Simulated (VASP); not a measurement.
Crystal: Be3ZnSe4.

```
Be Zn Se
1.0
     5.46909    0.00000    0.00000
     0.00000    5.46909    0.00000
     0.00000    0.00000    5.46909
Be Zn Se
3 1 4
Direct
  0.00000 0.50000 0.00000
  0.50000 0.00000 0.00000
  0.00000 0.00000 0.50000
  0.00000 0.00000 0.00000
  0.25648 0.74352 0.74352
  0.25648 0.25648 0.25648
  0.74352 0.25648 0.74352
  0.74352 0.74352 0.25648
```

The cell was generated, and may not be a known phase.

```yaml
Program: VASP 6.6.1
Task: relaxation of cell and atoms
Functional: PBE
Potentials_or_basis: VASP PAW PBE potentials, release 64 (Be, Zn, Se)
Cutoff: 600 eV
k_mesh: 2 × 2 × 2
Occupations: gaussian, width 0.15 eV
Spin: no spin polarisation
```

At the start: pressure -2.9 GPa; volume 20.45 Å³/atom.

Q: How do energy, volume and symmetry change on relaxing?

A: Over 5 steps the energy falls by 10.7 meV/atom and the volume is 19.20 Å³/atom (-6.1 %); space group P-43m (No. 215, to 0.1 Å) before and after.

Step by step:
| step | energy change (eV) | largest force (eV/Å) | pressure (GPa) | volume (Å³) |
| --- | --- | --- | --- | --- |
| 1 | 0.0000 | 0.1826 | -2.92 | 163.59 |
| 2 | -0.0591 | 0.4283 | 0.78 | 154.92 |
| 3 | -0.0656 | 0.2745 | -0.18 | 156.92 |
| 4 | -0.0774 | 0.1758 | -0.11 | 155.71 |
| 5 | -0.0853 | 0.0018 | 0.03 | 153.59 |

Final structure:
```
CELL_PARAMETERS angstrom
5.35538 0.00000 0.00000
0.00000 5.35538 0.00000
0.00000 0.00000 5.35538
ATOMIC_POSITIONS crystal
Be 0.00000 0.50000 0.00000
Be 0.50000 0.00000 0.00000
Be 0.00000 0.00000 0.50000
Zn 0.00000 0.00000 0.00000
Se 0.25928 0.74072 0.74072
Se 0.25928 0.25928 0.25928
Se 0.74072 0.25928 0.74072
Se 0.74072 0.74072 0.25928
```

Caveat: the k points lie up to 0.59 Å⁻¹ apart in the final cell.

The PBE cell relaxation behind this (8 atoms in its input) took 2.5 min (wall time) on one MPI rank of Intel Xeon 8481C. Command: `mpirun -np 1 vasp_std > vasp.out`. The host was shared with other jobs.
